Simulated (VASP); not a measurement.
# ZrF2 (P1) in VASP: relaxation of cell and atoms with PBE

Aim: the relaxation of cell and atoms of ZrF2 with PBE.

Everything below comes from runs of VASP 6.6.1. Logs are shortened: lines on timing, memory, paths and dates and some standing lists are left out, and cuts for length are marked.

## 1. The cell of the first run

The typed cell holds 6 atoms: a = 2.883 Å, b = 5.770 Å, c = 5.983 Å, α = 91.56°, β = 90.74°, γ = 91.66°.

## 2. Relaxation of cell and atoms, PBE

The input, INCAR:

```
SYSTEM = ZrF2
ALGO = Normal ; EDIFF = 1E-6
EDIFFG = -0.025 ; ENCUT = 600
GGA = PE ; IBRION = 2
ISIF = 3 ; ISMEAR = 0
LASPH = .True. ; LCHARG = .False.
LREAL = .False. ; LWAVE = .False.
NELM = 100 ; NSW = 80
PREC = Accurate ; SIGMA = 0.2
```

The input, KPOINTS:

```
k-points
0
Gamma
  8 4 4
  0 0 0
```

The input, POSCAR:

```
ZrF2
1.0
    0.0419123660     -2.8828726474      0.0189981552
   -5.7685188943      0.0838247320      0.0786723975
    0.0814832215      0.0393538505     -5.9820378113
Zr F
2 4
Direct
    0.0222683584      0.4597620327     -0.0278404079
    0.0279420823      0.0210020049     -0.0033996993
    0.4951730492      0.7883673002      0.7818105891
    0.4569632679      0.2478498683      0.8049975331
    0.5365443348      0.7516453207      0.1989251193
    0.4611089075      0.2313734732      0.2455068657
```

Potentials or basis: VASP PAW PBE potentials, release 64 (Zr_sv, F).

Run with:

```sh
$ cat potpaw_PBE.64/Zr_sv/POTCAR potpaw_PBE.64/F/POTCAR > POTCAR
$ mpirun -np 1 vasp_std > vasp.out
```

OUTCAR:

```text
SYSTEM = ZrF2
   EDIFF = 1E-6
   EDIFFG = -0.025
   ENCUT = 600
   GGA = PE
   IBRION = 2
   ISIF = 3
   ISMEAR = 0
   LASPH = .True.
   LREAL = .False.
   NELM = 100
   NSW = 80
   PREC = Accurate

 ion  position               nearest neighbor table
   1  0.022  0.460  0.972-   4 2.03   4 2.22   6 2.48   2 2.54   5 2.56   5 2.59   3 2.60   6 2.66
                             3 2.73   2 3.24   2 3.78
   2  0.028  0.021  0.997-   4 2.14   6 2.24   3 2.31   3 2.36   4 2.43   5 2.43   5 2.49   6 2.54
                             1 2.54   1 3.24   1 3.78
   3  0.495  0.788  0.782-   2 2.31   2 2.36   1 2.60   1 2.73
   4  0.457  0.248  0.805-   1 2.03   2 2.14   1 2.22   2 2.43
   5  0.537  0.752  0.199-   2 2.43   2 2.49   1 2.56   1 2.59
   6  0.461  0.231  0.246-   2 2.24   1 2.48   2 2.54   1 2.66

  LATTYP: Found a triclinic cell.
 ALAT       =     8.2553325225
 B/A-ratio  =     0.3492578748
 C/A-ratio  =     1.6261300034
 COS(alpha) =     0.0008930127
 COS(beta)  =     0.6550385450
 COS(gamma) =     0.6891180649

  Lattice vectors:

 A1 = (  -0.1653079535,   5.7263914443,   5.9440415009)
 A2 = (  -0.0419123660,   2.8828726474,  -0.0189981552)
 A3 = (  -5.9314853373,   0.0051170310,  12.0427480201)

Analysis of symmetry for initial positions (statically):
=====================================================================
 Subroutine PRICEL returns:
 Original cell was already a primitive cell.

 Routine SETGRP: Setting up the symmetry group for a
 triclinic supercell.

 Subroutine GETGRP returns: Found  1 space group operations
 (whereof  1 operations were pure point group operations)
 out of a pool of  2 trial point group operations.

The static configuration has the point symmetry C_1 .

Analysis of symmetry for dynamics (positions and initial velocities):
=====================================================================
 Subroutine PRICEL returns:
 Original cell was already a primitive cell.

 Routine SETGRP: Setting up the symmetry group for a
 triclinic supercell.

 Subroutine GETGRP returns: Found  1 space group operations
 (whereof  1 operations were pure point group operations)
 out of a pool of  2 trial point group operations.

The dynamic configuration has the point symmetry C_1 .

 Subroutine INISYM returns: Found  1 space group operations
 (whereof  1 operations are pure point group operations),
 and found     1 'primitive' translations

----------------------------------------------------------------------------------------

                                     Primitive cell

  volume of cell :      99.4367

  direct lattice vectors                    reciprocal lattice vectors
     0.041912366 -2.882872647  0.018998155    -0.005073972 -0.346965497 -0.002351686
    -5.768518894  0.083824732  0.078672398    -0.173424035 -0.002536986 -0.002378953
     0.081483221  0.039353851 -5.982037811    -0.002296890 -0.001135281 -0.167205870

  length of vectors
     2.883239892  5.769664303  5.982722174     0.347010564  0.173458904  0.167225499

  position of ions in fractional coordinates (direct lattice)
     0.022268358  0.459762033  0.972159592
     0.027942082  0.021002005  0.996600301
     0.495173049  0.788367300  0.781810589
     0.456963268  0.247849868  0.804997533
     0.536544335  0.751645321  0.198925119
     0.461108907  0.231373473  0.245506866

  ion indices of the primitive-cell ions
   primitive index   ion index
                 1           1
                 2           2
                 3           3
                 4           4
                 5           5
                 6           6

----------------------------------------------------------------------------------------

 KPOINTS: k-points

Automatic generation of k-mesh.
 Grid dimensions read from file:
 generate k-points for:    8    4    4

 Generating k-lattice:

  Cartesian coordinates                     Fractional coordinates (reciprocal lattice)
    -0.000634246 -0.043370687 -0.000293961     0.125000000 -0.000000000 -0.000000000
    -0.043356009 -0.000634246 -0.000594738     0.000000000  0.250000000  0.000000000
    -0.000574222 -0.000283820 -0.041801467     0.000000000 -0.000000000  0.250000000

  Length of vectors
     0.043376320  0.043364726  0.041806375

  Shift w.r.t. Gamma in fractional coordinates (k-lattice)
     0.000000000  0.000000000  0.000000000

 Subroutine IBZKPT returns following result:
 ===========================================

 Found     68 irreducible k-points:

 Following reciprocal coordinates:
            Coordinates               Weight
  0.000000  0.000000  0.000000      1.000000
  0.125000  0.000000  0.000000      2.000000
  0.250000  0.000000  0.000000      2.000000
  0.375000  0.000000  0.000000      2.000000
  0.500000  0.000000  0.000000      1.000000
  0.000000  0.250000  0.000000      2.000000
[... 16 lines left out ...]
  0.500000 -0.000000  0.250000      2.000000
 -0.375000 -0.000000  0.250000      2.000000
 [... further k-points ...]
   k-points           NKPTS =     68   k-points in BZ     NKDIM =     68   number of bands    NBANDS=     31
   number of dos      NEDOS =    301   number of ions     NIONS =      6
   total plane-waves  NPLWV =  55296
   dimension x,y,z NGX =    24 NGY =   48 NGZ =   48
   dimension x,y,z NGXF=    48 NGYF=   96 NGZF=   96
   ions per type =               2   4
   NGX,Y,Z   is equivalent  to a cutoff of  13.84, 13.83, 13.34 a.u.
   NGXF,Y,Z  is equivalent  to a cutoff of  27.68, 27.66, 26.68 a.u.
 SYSTEM =  ZrF2
   PREC   = accura    normal or accurate (medium, high low for compatibility)
   ISTART =      0    job   : 0-new  1-cont  2-samecut
   ICHARG =      2    charge: 1-file 2-atom 10-const
   ISPIN  =      1    spin polarized calculation?
   LNONCOLLINEAR =      F non collinear calculations
   LSORBIT =      F    spin-orbit coupling
   LASPH  =      T    aspherical Exc in radial PAW
   ENCUT  =  600.0 eV  44.10 Ry    6.64 a.u.   5.76 11.52 11.95*2*pi/ulx,y,z
   NELM   =    100;   NELMIN=  2; NELMDL= -5     # of ELM steps
   EDIFF  = 0.1E-05   stopping-criterion for ELM
   LREAL  =      F    real-space projection
   EDIFFG = -.3E-01   stopping-criterion for IOM
   NSW    =     80    number of steps for IOM
   IBRION =      2    ionic relax: 0-MD 1-quasi-New 2-CG
   NFREE  =      1    steps in history (QN), initial steepest desc. (CG)
   ISIF   =      3    stress and relaxation
   ISYM   =      2    0-nonsym 1-usesym 2-fastsym
   POTIM  = 0.5000    time-step for ionic-motion
   TEBEG  =    0.0;   TEEND  =   0.0 temperature during run
   PSTRESS=    0.0 pullay stress
   NELECT =      52.0000    total number of electrons
   NUPDOWN=      -1.0000    fix difference up-down
   EMIN   =  10.00;   EMAX   =-10.00  energy-range for DOS
   EFERMI =   0.00;   METHOD = LEGACY
   ISMEAR =     0;   SIGMA  =   0.20  broadening in eV -4-tet -1-fermi 0-gaus
   EFERMI_NEDOS =   21; number of points for ismear=-14 and -15
   IALGO  =     38    algorithm
   IMIX   =      4    mixing-type and parameters
     AMIX     =   0.40;   BMIX     =  1.00
     AMIX_MAG =   1.60;   BMIX_MAG =  1.00
  volume/ion in A,a.u.               =      16.57       111.84
  Fermi-wavevector in a.u.,A,eV,Ry     =   1.318946  2.492447 23.668958  1.739619
  Thomas-Fermi vector in A             =   2.448880
   LORBIT       =      0    0 simple, 1 ext, 2 COOP (PROOUT), +10 PAW based schemes
   GGA     = PE    functional components
   LHFCALC =     F    Hartree Fock is set to
   AEXX    =    0.0000 exact exchange contribution
   IVDW    =     0    specifies the selected vdW correction
   LEPSILON=     F    determine dielectric tensor
   LRPA    =     F    only Hartree local field effects (RPA)
 conjugate gradient relaxation of ions
 non-spin polarized calculation
 Gauss-broadening in eV      SIGMA  =   0.20
  energy-cutoff  :      600.00
  volume of cell :       99.44
 maximum number of plane-waves:      3338
   NGX = 11   NGY = 23   NGZ = 23

--------------------------------------- Ionic step        1  -------------------------------------------

 number of electron      51.9999990 magnetization

 Free energy of the ion-electron system (eV)
  ---------------------------------------------------
  ext. energy  EPLUGINS =         0.00000000
  ---------------------------------------------------
  free energy    TOTEN  =       -37.49745249 eV

  energy without entropy =      -37.43268498  energy(sigma->0) =      -37.46506873

------------------------ aborting loop because EDIFF is reached ----------------------------------------

  FORCE on cell =-STRESS in cart. coord.  units (eV):
  Direction    XX          YY          ZZ          XY          YZ          ZX
  --------------------------------------------------------------------------------------
  -------------------------------------------------------------------------------------
  Total        8.0422511      2.3562822      0.5670676     -0.4137436     -1.8192352      0.8403979
  in kB      129.5811160     37.9656978      9.1369011     -6.6664609    -29.3125048     13.5409471
  external PRESSURE =      58.8945716 kB  Pullay stress =       0.0000000 kB
[... 101 lines left out ...]
  FREE ENERGIE OF THE ION-ELECTRON SYSTEM (eV)
  ---------------------------------------------------
  free  energy   TOTEN  =       -38.5520355368 eV

  energy  without entropy=      -38.4584460471  energy(sigma->0) =      -38.50524079

 E-fermi :   4.9847     XC(G=0):  -9.0524

 val. band max:        4.7505460090   @ k =   0.2500   0.2500   0.5000
 cond. band min:       5.1618439541   @ k =   0.0000   0.0000   0.0000
 fundamental gap:      0.4112979450
 Fermi energy:         4.9847393674

 k-point     1 :       0.0000    0.0000    0.0000
  band No.  band energies     occupation
      1     -45.1698      2.00000
      2     -44.9840      2.00000
      3     -24.1301      2.00000
      4     -23.9336      2.00000
      5     -23.6532      2.00000
      6     -22.8079      2.00000
[... 805 lines left out ...]
     30       7.6334      0.00000
     31       8.2042      0.00000

 [... further k-points ...]

[... ionic steps 4 to 75 ...]

--------------------------------------- Ionic step       76  -------------------------------------------

 number of electron      51.9999973 magnetization

------------------------ aborting loop because EDIFF is reached ----------------------------------------
[... 75 lines left out ...]
--------------------------------------- Ionic step       78  -------------------------------------------

 number of electron      51.9999975 magnetization

 Free energy of the ion-electron system (eV)
  ---------------------------------------------------
  ext. energy  EPLUGINS =         0.00000000
  ---------------------------------------------------
  free energy    TOTEN  =       -41.26367152 eV

  energy without entropy =      -41.26367148  energy(sigma->0) =      -41.26367150

 E-fermi :   5.7684     XC(G=0):  -9.3686

 val. band max:        5.0316957023   @ k =   0.3750   0.5000   0.5000
 cond. band min:       6.4633784947   @ k =   0.0000   0.0000   0.0000
 fundamental gap:      1.4316827924
 Fermi energy:         5.7683661154

 k-point     1 :       0.0000    0.0000    0.0000
  band No.  band energies     occupation
      1     -44.4981      2.00000
      2     -44.3270      2.00000
      3     -23.6403      2.00000
      4     -23.5521      2.00000
      5     -22.7224      2.00000
      6     -22.1229      2.00000
[... 805 lines left out ...]
     30       8.1989      0.00000
     31       9.1177      0.00000

 [... further k-points ...]

------------------------ aborting loop because EDIFF is reached ----------------------------------------

  FORCE on cell =-STRESS in cart. coord.  units (eV):
  Direction    XX          YY          ZZ          XY          YZ          ZX
  --------------------------------------------------------------------------------------
  -------------------------------------------------------------------------------------
  Total        0.0303390      0.0741867      0.0081992      0.0144949     -0.0043852     -0.0067993
  in kB        0.5130437      1.2545218      0.1386507      0.2451144     -0.0741546     -0.1149787
  external PRESSURE =       0.6354054 kB  Pullay stress =       0.0000000 kB
[... 21 lines left out ...]
  FREE ENERGIE OF THE ION-ELECTRON SYSTEM (eV)
  ---------------------------------------------------
  free  energy   TOTEN  =       -41.2636715201 eV

  energy  without entropy=      -41.2636714807  energy(sigma->0) =      -41.26367150

 reached required accuracy - stopping structural energy minimisation
```

Wall time 1.6 h (1 thread of AMD EPYC 9R45 (Zen 5), shared host); peak memory 0.36 GiB.

Results:

```yaml
Free_energy: -41.2637 eV
Relaxed_volume: 15.79 Å³/atom
Relaxed_cell: a = 3.033 Å, b = 6.069 Å, c = 5.860 Å, α = 90.89°, β = 93.54°, γ = 61.63°
Space_group_after_relaxing_to_0.1_Å: P1 (No. 1)
Energy_gained_by_relaxing: 627.7 meV/atom
Ionic_steps: 78
Pressure_after_relaxing: 0.1 GPa
Largest_force_after_relaxing: 0.017 eV/Å
Band_gap_on_the_k_mesh: 1.43 eV (least direct gap 1.72 eV)
```

Forces in eV/Å, atoms in the order of the input:
```
Zr  -0.002  0.000  0.016
Zr  -0.002 -0.003  0.003
F   -0.011  0.005 -0.007
F    0.011  0.006 -0.010
F    0.003 -0.007  0.006
F    0.000 -0.002 -0.008
```

Step by step:
| step | energy change (eV) | largest force (eV/Å) | pressure (GPa) | volume (Å³) |
| --- | --- | --- | --- | --- |
| 1 | 0.0000 | 6.7966 | 5.89 | 99.44 |
| 3 | -1.0546 | 0.9484 | -4.22 | 104.14 |
| 5 | -1.0565 | 0.9335 | -3.90 | 103.84 |
| 7 | -1.1812 | 0.4585 | 0.62 | 98.47 |
| 9 | -1.2623 | 0.5121 | 0.40 | 97.73 |
| 11 | -1.2881 | 0.2435 | -0.45 | 98.27 |
| 13 | -1.3062 | 0.2639 | 0.76 | 96.84 |
| 15 | -1.3176 | 0.2552 | -0.22 | 97.49 |
| 17 | -1.3263 | 0.1383 | 0.05 | 97.15 |
| 19 | -1.3373 | 0.1366 | -0.03 | 97.15 |
| 21 | -1.3441 | 0.4051 | 0.14 | 97.13 |
| 23 | -1.3542 | 0.5084 | 0.28 | 97.19 |
| 25 | -1.4117 | 0.9773 | 1.12 | 97.35 |
| 27 | -1.3875 | 3.1985 | 4.79 | 97.01 |
| 29 | -1.5071 | 2.3741 | 3.13 | 97.38 |
| 31 | -1.5138 | 2.4382 | 3.20 | 97.45 |
| 33 | -1.5247 | 2.7684 | 3.37 | 97.71 |
| 35 | -1.5678 | 2.7262 | 3.09 | 97.91 |
| 37 | -1.7336 | 2.4649 | 1.81 | 98.80 |
| 39 | -1.8948 | 1.8752 | 0.27 | 99.90 |
| 41 | -2.2554 | 1.4937 | 0.83 | 99.73 |
| 43 | -2.3621 | 1.5073 | 2.26 | 99.46 |
| 45 | -2.6573 | 1.0702 | -3.42 | 104.06 |
| 47 | -3.0890 | 0.9594 | -0.68 | 100.84 |
| 49 | -3.1127 | 1.3405 | 0.54 | 99.96 |
| 51 | -3.3899 | 1.0542 | -1.55 | 98.53 |
| 53 | -3.6372 | 0.8514 | 2.53 | 93.99 |
| 55 | -3.7215 | 0.3967 | -0.39 | 95.67 |
| 57 | -3.7575 | 0.2285 | 0.46 | 95.24 |
| 59 | -3.7612 | 0.0817 | -0.41 | 95.82 |
| 61 | -3.7630 | 0.0462 | 0.07 | 95.48 |
| 63 | -3.7634 | 0.0496 | -0.08 | 95.53 |
| 65 | -3.7637 | 0.0286 | 0.06 | 95.37 |
| 67 | -3.7641 | 0.0320 | -0.08 | 95.41 |
| 69 | -3.7643 | 0.0381 | 0.17 | 95.21 |
| 71 | -3.7647 | 0.0336 | 0.06 | 95.21 |
| 73 | -3.7651 | 0.0373 | -0.09 | 95.16 |
| 75 | -3.7657 | 0.0466 | -0.13 | 94.94 |
| 77 | -3.7660 | 0.0255 | 0.17 | 94.70 |
| 78 | -3.7662 | 0.0165 | 0.06 | 94.75 |

Final structure:
```
CELL_PARAMETERS angstrom
-0.74477 -2.93921 0.09052
-5.88481 -1.48424 0.01546
0.03186 0.18492 -5.85741
ATOMIC_POSITIONS crystal
Zr 0.11097 0.55548 0.00035
Zr 0.11095 0.05548 0.99975
F 0.41227 0.72574 0.75975
F 0.41152 0.22698 0.75956
F 0.47664 0.71851 0.24049
F 0.47765 0.21780 0.24010
```

A k mesh can miss the band edges.
